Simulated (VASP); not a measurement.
A run of VASP 6.6.1:

The input INCAR:

```
  PREC = Accurate
  ENCUT = 520
  EDIFF = 1E-6
  ISMEAR = 0
  SIGMA = 0.05
  LREAL = False
  LASPH = True
  NELM = 80
  ALGO = Normal
  ISIF = 2
  LWAVE = False
  LCHARG = False
  GGA = PE
  NBANDS = 51
```

Contents of KPOINTS:

```
regular mesh
0
Gamma
  8 8 8
```

POSCAR

```
SrTiO3
1.0
   -2.7498020203      2.7498020203      3.9072601346
    2.7498020203     -2.7498020203      3.9072601346
    2.7498020203      2.7498020203     -3.9072601346
Sr Ti O
2 2 6
Direct
    0.7500000000      0.2500000000      0.5000000000
    0.2500000000      0.7500000000      0.5000000000
    0.0000000000      0.0000000000      0.0000000000
    0.5000000000      0.5000000000      0.0000000000
    0.2500000000      0.2500000000      0.0000000000
    0.7500000000      0.7500000000      0.0000000000
    0.7280787197      0.2280787197      0.9561574394
    0.2280787197      0.2719212803      0.5000000000
    0.2719212803      0.7719212803      0.0438425606
    0.7719212803      0.7280787197      0.5000000000
```

Potentials or basis: VASP PAW PBE potentials, release 64 (Sr_sv, Ti_sv, O).

Command:

```bash
$ cat potpaw_PBE.64/Sr_sv/POTCAR potpaw_PBE.64/Ti_sv/POTCAR potpaw_PBE.64/O/POTCAR > POTCAR
$ mpirun -np 1 vasp_std > vasp.out
```

Hardware: 1 thread of Intel(R) Xeon(R) Platinum 8488C (Sapphire Rapids), with other jobs on the host.

**Question.** How long does it take, and how much memory?

**Answer.** Wall time 8.8 min on 1 thread of Intel(R) Xeon(R) Platinum 8488C (Sapphire Rapids), with other jobs on the host, peak memory 0.45 GiB. Counts: scf iterations 17, k points 59.
